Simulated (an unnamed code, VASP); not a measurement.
## Ge6BiP3: VASP beside the unnamed code

```xyz
10
Lattice="0.0000 5.1146 5.1146 5.1146 0.0000 5.1146 5.1146 5.1146 0.0000" Properties=species:S:1:pos:R:3 pbc="T T T"
Ge    2.7702    5.1146    5.1146
Ge    5.1146    5.1146    2.7702
Ge    7.4589    5.1146    5.1146
Ge    5.1146    2.7702    5.1146
Ge    5.1146    7.4589    5.1146
Ge    5.1146    5.1146    7.4589
Bi    0.0000    0.0000    0.0000
P     7.6718    7.6718    7.6718
P     2.5573    2.5573    2.5573
P     5.1146    5.1146    5.1146
```

Change from the starting cell: species swapped into the Cs3GaF6 type (Fm-3m, No. 225).

Alike in both runs: functional PBE; k mesh 6 × 6 × 6; occupations gaussian, width 0.1 eV; no spin polarisation.

The unnamed code relaxed the structure, and its values are those at the end. VASP's run is a single point on that final structure, the one shown.

```csv
,VASP,unnamed code
version,VASP 6.6.1,unnamed code
potentials or method,"VASP PAW PBE potentials, release 64 (Ge_d, Bi_d, P)","scalar-relativistic, plane waves, PAW"
plane-wave cutoff (eV),520,420
valence electrons in the cell,114,114
```

|  | VASP | unnamed code | unnamed code less VASP |
| --- | --- | --- | --- |
| gap on the k mesh at the Fermi level (eV) | none | none | - |
| pressure (GPa) | -0.1 | 0.0 | +0.04 |
| rms of the force components (eV/Å) | 0.005 | 0.002 | -0.0032 |

A gap of «none» marks a metal or a gap that the smearing closes.

Spin-orbit coupling is off throughout.

How long it took:

|  | VASP | unnamed code |
| --- | --- | --- |
| wall time | not given | 55 s |
| run on | 1 core | 1 thread |
| processor | AMD EPYC 7R43 (Zen 3) | Intel Xeon at 2.8 GHz (Skylake/Cascade Lake) |
| launch command | `mpirun -np 1 vasp_std > vasp.out` | `dft run input.yaml --threads 1 --pin off --max-ram 2560MiB --backend cpu --events-out ev --progress --plain --runs-dir out` |

Each time is that of a single run on a host shared with other jobs, which can slow it. The unnamed code's time covers its whole relaxation, of 4 steps. The unnamed code was a development build. These times show the scale of the cost.
